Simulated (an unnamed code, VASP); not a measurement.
# TiCuC2O6: VASP beside the unnamed code

File POSCAR:

```
TiCuC2O6
1.0
    2.2573675500      3.9098738700      0.0000000000
   -2.2573675500      3.9098738700      0.0000000000
    0.0000000000     -2.6065796100      4.9808024900
Ti Cu C O
1 1 2 6
Direct
    0.5000000000      0.5000000000      0.5000000000
    0.0000000000      0.0000000000      0.0000000000
    0.2600000000      0.2600000000      0.7800000000
    0.7400000000      0.7400000000      0.2200000000
    0.5100000000      0.0100000000      0.7800000000
    0.2600000000      0.5100000000      0.7800000000
    0.0100000000      0.2600000000      0.7800000000
    0.4900000000      0.9900000000      0.2200000000
    0.7400000000      0.4900000000      0.2200000000
    0.9900000000      0.7400000000      0.2200000000
```

The input INCAR.step1:

```
PREC = Accurate ; ENCUT = 520
ISMEAR = -1 ; SIGMA = 0.1
LREAL = False ; LASPH = True
NELM = 100 ; NBANDS = 44
GGA = PE ; ALGO = Normal
EDIFF = 1E-4 ; LWAVE = True
LCHARG = False
```

The input INCAR.step2:

```
PREC = Accurate ; ENCUT = 520
EDIFF = 1E-6 ; ISMEAR = -1
SIGMA = 0.1 ; LREAL = False
LASPH = True ; NELM = 100
ALGO = Normal ; ISIF = 2
LWAVE = False ; LCHARG = False
METAGGA = R2SCAN ; LMIXTAU = True
NBANDS = 44 ; ISTART = 1
```

KPOINTS

```
Automatic mesh
0
Gamma
  6 6 6
```

Input for the unnamed code:

```yaml
crystal:
  lattice:
    - [2.25736755, 3.90987387, 0.0]
    - [-2.25736755, 3.90987387, 0.0]
    - [0.0, -2.60657961, 4.98080249]
  atoms:
    - { symbol: Ti, position: [0.5, 0.5, 0.5] }
    - { symbol: Cu, position: [0.0, 0.0, 0.0] }
    - { symbol: C, position: [0.26, 0.26, 0.78] }
    - { symbol: C, position: [0.74, 0.74, 0.22] }
    - { symbol: O, position: [0.51, 0.01, 0.78] }
    - { symbol: O, position: [0.26, 0.51, 0.78] }
    - { symbol: O, position: [0.01, 0.26, 0.78] }
    - { symbol: O, position: [0.49, 0.99, 0.22] }
    - { symbol: O, position: [0.74, 0.49, 0.22] }
    - { symbol: O, position: [0.99, 0.74, 0.22] }
  symmetry: { tolerance: 0.0003 }
kpoints:
  mp_grid: { grid: [6, 6, 6], shift: [0, 0, 0] }
magnetization:
  spin_polarized: false
scf:
  occupations: { method: fermi_dirac }
hamiltonian:
  pseudopotentials: { kind: paw }
  xc: r2scan
basis:
  ecutwfc: 500
  ecutrho_ratio: 6
output:
  forces: true
  stress: true
  eigenvalues: true
```

Alike in both runs: task single point; functional r2SCAN; k mesh 6 × 6 × 6; no spin polarisation.

```csv
,VASP,unnamed code
version,VASP 6.6.1,unnamed code
potentials or method,"VASP PAW PBE potentials, release 64 (Ti_sv, Cu, C, O), cutoff 520 eV",PAW plane waves
occupations,"fermi-dirac, width 0.1 eV",fermi-dirac
valence electrons in the cell,67,75
```

VASP gave:

```
gap on the k mesh at the Fermi level (eV) : none
rms of the force components (eV/Å)        : 8.438
```

**Question.** Estimate the unnamed code's values.

**Answer.** gap on the k mesh at the Fermi level (eV): none; rms of the force components (eV/Å): 7.988.

VASP's potentials were made for PBE, not for r2SCAN. Atom by atom the forces differ by 0.453 eV/Å (rms over components). A gap of «none» marks a metal or a gap that the smearing closes. VASP's potentials hold 67 valence electrons a cell and the unnamed code's 75, so a difference there can come from the potentials and not from the codes. The unnamed code's warnings: structure snapped to symmetry.

Noted on VASP's run: the standard files for N, O and F lose accuracy on very short bonds.

Cost of the runs:

|  | VASP | unnamed code |
| --- | --- | --- |
| wall time | not given | 48 s |
| run on | 1 core | 1 thread |
| processor | AMD EPYC 9R14 (Zen 4) | Arm Neoverse V1 |
| launch command | `mpirun -np 1 vasp_std > vasp.out` | `dft run input.yaml --threads 1 --pin off --max-ram 2560MiB --backend cpu --events-out ev --progress --plain --runs-dir out` |

Each time is that of a single run on a shared host, so it is rough. A run may also have computed things that aren't shown. The unnamed code was a development build. These times show the scale of the cost.
